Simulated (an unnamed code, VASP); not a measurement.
## One calculation of InSb, two programs

INCAR

```
ALGO = Normal
EDIFF = 1E-6
ENCUT = 520
GGA = PE
GGA_COMPAT = False
ISIF = 2
ISMEAR = -1
LASPH = True
LCHARG = False
LNONCOLLINEAR = True
LORBIT = 11
LORBMOM = True
LREAL = False
LSORBIT = True
LWAVE = False
MAGMOM = 0 0 0 0 0 0
NBANDS = 30
NELM = 150
PREC = Accurate
SIGMA = 0.02
```

KPOINTS

```
k-points
0
Gamma
  6 6 6
```

Contents of POSCAR:

```
InSb
1.0
    0.0000000000      3.2795130081      3.2795130081
    3.2795130081      0.0000000000      3.2795130081
    3.2795130081      3.2795130081      0.0000000000
In Sb
1 1
Direct
    0.0000000000      0.0000000000      0.0000000000
    0.2500000000      0.2500000000      0.2500000000
```

Input for the unnamed code:

```yaml
crystal:
  lattice:
    - [0.0, 3.2795130081, 3.2795130081]
    - [3.2795130081, 0.0, 3.2795130081]
    - [3.2795130081, 3.2795130081, 0.0]
  atoms:
    - { symbol: In, position: [0.0, 0.0, 0.0] }
    - { symbol: Sb, position: [0.25, 0.25, 0.25] }
kpoints:
  mp_grid: { grid: [6, 6, 6] }
  band_path:
    path:
      - [0.0, 0.0, 0.0]
      - [-0.5, -0.5, 0.0]
      - [-0.375, -0.375, 0.25]
      - [-0.375, 0.0, 0.375]
      - [0.0, 0.0, 0.5]
      - [-0.5, -0.25, 0.25]
    npoints: 1
hamiltonian:
  xc: pbe
scf:
  occupations: { method: fermi_dirac, width: 0.02 }
  n_extra_bands: 8
magnetization:
  noncollinear: true
  spin_orbit: true
output:
  forces: true
  stress: true
  eigenvalues: true
```

Alike in both runs: task single point; functional PBE; k mesh 6 × 6 × 6; occupations fermi-dirac, width 0.02 eV; non-collinear spin, spin-orbit coupling.

|  | VASP | unnamed code |
| --- | --- | --- |
| version | VASP 6.6.1 | unnamed code |
| potentials or method | VASP PAW PBE potentials, release 64 (In_d, Sb) | plane waves, PAW |
| plane-wave cutoff (eV) | 520 | 420 |
| valence electrons in the cell | 18 | 28 |

|  | VASP | unnamed code | unnamed code less VASP |
| --- | --- | --- | --- |
| pressure (GPa) | 1.5 | 1.4 | -0.02 |

VASP's potentials hold 18 valence electrons a cell and the unnamed code's 28, so a difference there can come from the potentials and not from the codes.

How long it took:

- unnamed code: 2.5 s of wall time on 4 threads of an Intel Xeon 6975P-C (Granite Rapids), started by `dft run input.yaml --threads 4 --pin off --max-ram 7372MiB --backend cpu --events-out ev --progress --plain --runs-dir out`.

Each time is that of a single run on a shared host, so it is rough. A run may also have computed things that aren't shown. The unnamed code was a development build. These times show the scale of the cost.
